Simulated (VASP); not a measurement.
# Au (Fm-3m) in VASP: single point with PBE0

Aim: the single point of Au with PBE0.

Everything below comes from runs of VASP 6.6.1. Logs are shortened: lines on timing, memory, paths and dates and some standing lists are left out, and cuts for length are marked.

**1. The cell of the first run**

The structure is cubic, space group Fm-3m (No. 225). The conventional cell has a = 4.150 Å, b = 4.150 Å, c = 4.150 Å, α = 90.00°, β = 90.00°, γ = 90.00°. Au (site symmetry m-3m) has 12 Au at 2.93 Å within 3.9 Å.

**2. Single point, PBE0**

The input, POSCAR:

```
Au
1.0
    0.0000000000      2.0750000000      2.0750000000
    2.0750000000      0.0000000000      2.0750000000
    2.0750000000      2.0750000000      0.0000000000
Au
1
Direct
    0.0000000000      0.0000000000      0.0000000000
```

The input, INCAR.step1:

```
SYSTEM = Au
ALGO = Normal ; EDIFF = 1E-5
ENCUT = 400 ; GGA = PE
GGA_COMPAT = .FALSE. ; ISIF = 2
ISMEAR = -1 ; LASPH = .TRUE.
LREAL = .FALSE. ; LWAVE = .TRUE.
NBANDS = 12 ; NELM = 120
PREC = Accurate ; SIGMA = 0.5
```

The input, INCAR.step2:

```
SYSTEM = Au
AEXX = 0.25 ; ALGO = Normal
EDIFF = 1E-6 ; ENCUT = 400
GGA = PE ; GGA_COMPAT = .FALSE.
ISIF = 2 ; ISMEAR = -1
ISTART = 1 ; LASPH = .TRUE.
LCHARG = .TRUE. ; LELF = .TRUE.
LHFCALC = .TRUE. ; LREAL = .FALSE.
LVHAR = .TRUE. ; LWAVE = .FALSE.
NBANDS = 12 ; NELM = 120
PREC = Accurate ; PRECFOCK = Normal
SIGMA = 0.5
```

The input, KPOINTS:

```
k-points
0
G
  2 2 2
  0 0 0
```

Potentials or basis: VASP PAW PBE potentials, release 64 (Au).

Started as:

```bash
$ cat potpaw_PBE.64/Au/POTCAR > POTCAR
$ cp INCAR.step1 INCAR
$ mpirun -np 1 vasp_std > vasp.out
$ cp INCAR.step2 INCAR
$ mpirun -np 1 vasp_std > vasp.out
```

OUTCAR:

```text
SYSTEM = Au
   AEXX = 0.25
   EDIFF = 1E-6
   ENCUT = 400
   GGA = PE
   ISIF = 2
   ISMEAR = -1
   ISTART = 1
   LASPH = .TRUE.
   LHFCALC = .TRUE.
   LREAL = .FALSE.
   NELM = 120
   PREC = Accurate
   PRECFOCK = Normal

 ion  position               nearest neighbor table
   1  0.000  0.000  0.000-

  LATTYP: Found a face centered cubic cell.
 ALAT       =     4.1500000000

  Lattice vectors:

 A1 = (   0.0000000000,   2.0750000000,   2.0750000000)
 A2 = (   2.0750000000,   0.0000000000,   2.0750000000)
 A3 = (   2.0750000000,   2.0750000000,   0.0000000000)

Analysis of symmetry for initial positions (statically):
=====================================================================
 Subroutine PRICEL returns:
 Original cell was already a primitive cell.

 Routine SETGRP: Setting up the symmetry group for a
 face centered cubic supercell.

 Subroutine GETGRP returns: Found 48 space group operations
 (whereof 48 operations were pure point group operations)
 out of a pool of 48 trial point group operations.

The static configuration has the point symmetry O_h .

Analysis of symmetry for dynamics (positions and initial velocities):
=====================================================================
 Subroutine PRICEL returns:
 Original cell was already a primitive cell.

 Routine SETGRP: Setting up the symmetry group for a
 face centered cubic supercell.

 Subroutine GETGRP returns: Found 48 space group operations
 (whereof 48 operations were pure point group operations)
 out of a pool of 48 trial point group operations.

The dynamic configuration has the point symmetry O_h .

 Subroutine INISYM returns: Found 48 space group operations
 (whereof 48 operations are pure point group operations),
 and found     1 'primitive' translations

----------------------------------------------------------------------------------------

                                     Primitive cell

  volume of cell :      17.8683

  direct lattice vectors                    reciprocal lattice vectors
     0.000000000  2.075000000  2.075000000    -0.240963855  0.240963855  0.240963855
     2.075000000  0.000000000  2.075000000     0.240963855 -0.240963855  0.240963855
     2.075000000  2.075000000  0.000000000     0.240963855  0.240963855 -0.240963855

  length of vectors
     2.934493142  2.934493142  2.934493142     0.417361640  0.417361640  0.417361640

[... 70 lines left out ...]
   EFERMI =   0.00;   METHOD = LEGACY
   ISMEAR =    -1;   SIGMA  =   0.50  broadening in eV -4-tet -1-fermi 0-gaus
   EFERMI_NEDOS =   21; number of points for ismear=-14 and -15
   IALGO  =     38    algorithm
   IMIX   =      1    mixing-type and parameters
     AMIX     =   0.40;   BMIX     =  1.00
     AMIX_MAG =   1.60;   BMIX_MAG =  1.00
  volume/ion in A,a.u.               =      17.87       120.58
  Fermi-wavevector in a.u.,A,eV,Ry     =   1.392657  2.631741 26.388427  1.939495
  Thomas-Fermi vector in A             =   2.516379
   LORBIT       =      0    0 simple, 1 ext, 2 COOP (PROOUT), +10 PAW based schemes
   GGA     = PE    functional components
   LHFCALC =     T    Hartree Fock is set to
   PRECFOCK=normal    Normal, Fast or Accurate (Low or Medium for compatibility)
   ENCUT4O =  -1.0   cutoff for four orbital integrals eV
   NKREDX  =     1    reduce k-point grid by
   NKREDY  =     1    reduce k-point grid by
   NKREDZ  =     1    reduce k-point grid by
   AEXX    =    0.2500 exact exchange contribution
   HFSCREEN=    0.0000 screening length (either q_TF or 0.3 A-1)
   HFSCREENC=   0.0000 screening length for correlation (either q_TF or 0.3 A-1)
   ENCUTFOCK=  -1.0 apply spherical cutoff to Coloumb kernel
   IVDW    =     0    specifies the selected vdW correction
   LEPSILON=     F    determine dielectric tensor
   LRPA    =     F    only Hartree local field effects (RPA)
 non-spin polarized calculation
  energy-cutoff  :      400.00
  volume of cell :       17.87
 maximum number of plane-waves:       332
 NGX is ok and might be reduce to    20

 number of electron      11.0000005 magnetization

 Free energy of the ion-electron system (eV)
  ---------------------------------------------------
  ext. energy  EPLUGINS =         0.00000000
  ---------------------------------------------------
  free energy    TOTEN  =        -1.28125407 eV

  energy without entropy =       -0.89383022  energy(sigma->0) =       -1.08754215

 E-fermi :   7.8327     XC(G=0):  -9.7130

 val. band max:        7.1688977049   @ k =   0.5000   0.0000   0.0000
 cond. band min:      10.5956015003   @ k =   0.5000   0.5000   0.0000
 fundamental gap:      3.4267037953
 Fermi energy:         7.8327007381

 k-point     1 :       0.0000    0.0000    0.0000
  band No.  band energies     occupation
      1      -2.1688      2.00000
      2       2.7056      1.99993
      3       2.7056      1.99993
      4       2.7056      1.99993
      5       4.1746      1.99867
      6       4.1746      1.99867
      7      24.4009      0.00000
      8      28.3890      0.00000
      9      28.3890      0.00000
     10      28.3890      0.00000
     11      32.9003      0.00000
     12      37.5772      0.00000
[... 16 lines left out ...]
 k-point     3 :       0.5000    0.5000    0.0000
  band No.  band energies     occupation
      1       0.3506      2.00000
      2       0.6891      2.00000
      3       5.3279      1.98674
      4       5.7506      1.96939
      5       5.7506      1.96939
      6      10.5956      0.00793
      7      15.5067      0.00000
      8      19.7739      0.00000
      9      19.7739      0.00000
     10      26.7187      0.00000
     11      29.3057      0.00000
     12      37.6334      0.00000

------------------------ aborting loop because EDIFF is reached ----------------------------------------

  FORCE on cell =-STRESS in cart. coord.  units (eV):
  Direction    XX          YY          ZZ          XY          YZ          ZX
  --------------------------------------------------------------------------------------
  -------------------------------------------------------------------------------------
  Total        3.8262071      3.8262071      3.8262071     -0.0000000      0.0000000      0.0000000
  in kB      343.0794882    343.0794882    343.0794882     -0.0000000      0.0000000      0.0000000
  external PRESSURE =     343.0794882 kB  Pullay stress =       0.0000000 kB

 VOLUME and BASIS-vectors are now :
 -----------------------------------------------------------------------------
  energy-cutoff  :      400.00
  volume of cell :       17.87
      direct lattice vectors                 reciprocal lattice vectors
     0.000000000  2.075000000  2.075000000    -0.240963855  0.240963855  0.240963855
     2.075000000  0.000000000  2.075000000     0.240963855 -0.240963855  0.240963855
     2.075000000  2.075000000  0.000000000     0.240963855  0.240963855 -0.240963855

 POSITION                                       TOTAL-FORCE (eV/Angst)
 -----------------------------------------------------------------------------------
      0.00000      0.00000      0.00000        -0.000000     -0.000000     -0.000000
 -----------------------------------------------------------------------------------
    total drift:                                0.000000      0.000000      0.000000

  FREE ENERGIE OF THE ION-ELECTRON SYSTEM (eV)
  ---------------------------------------------------
  free  energy   TOTEN  =        -1.2812540676 eV

  energy  without entropy=       -0.8938302232  energy(sigma->0) =       -1.08754215
```

OSZICAR.step1:

```text
N       E                     dE             d eps       ncg     rms          rms(c)
DAV:   1     0.413940756980E+02    0.41394E+02   -0.44138E+03    72   0.633E+02
DAV:   2    -0.614874797419E-01   -0.41456E+02   -0.39617E+02    88   0.155E+02
DAV:   3    -0.667923727706E+00   -0.60644E+00   -0.60384E+00    80   0.178E+01
DAV:   4    -0.669787135431E+00   -0.18634E-02   -0.18633E-02    92   0.113E+00
DAV:   5    -0.669798861078E+00   -0.11726E-04   -0.11727E-04    84   0.897E-02    0.140E+01
DAV:   6    -0.502844158743E+00    0.16695E+00   -0.29314E-01    76   0.499E+00    0.911E+00
DAV:   7    -0.494125981690E+00    0.87182E-02   -0.59946E-03    72   0.673E-01    0.365E+00
DAV:   8    -0.492617064463E+00    0.15089E-02   -0.80940E-04    96   0.241E-01    0.504E-02
DAV:   9    -0.492635299076E+00   -0.18235E-04   -0.19245E-05    72   0.396E-02    0.168E-02
DAV:  10    -0.492639294737E+00   -0.39957E-05   -0.40470E-06    36   0.195E-02
   1 F= -.49263929E+00 E0= -.14737333E+00  d E =-.690532E+00
```

Wall time 6.6 s (1 thread of Intel Xeon 8481C, shared host); peak memory 0.13 GiB.

Results:

```yaml
Free_energy: -1.2813 eV
Pressure: 34.3 GPa
Band_gap_on_the_k_mesh: zero (an odd number of electrons rules out a gap without spin polarisation)
```

Caveat: the k points lie up to 1.31 Å⁻¹ apart, too coarse for converged energies and pressures of a metal; so wide a smearing shifts energies and pressures; the PAW data sets were made with another functional, which shifts forces and pressure a little; spin-orbit coupling is left out, which moves the levels of the heavy elements.

The gap in the log of VASP goes by the Fermi energy; the results here count the filled bands.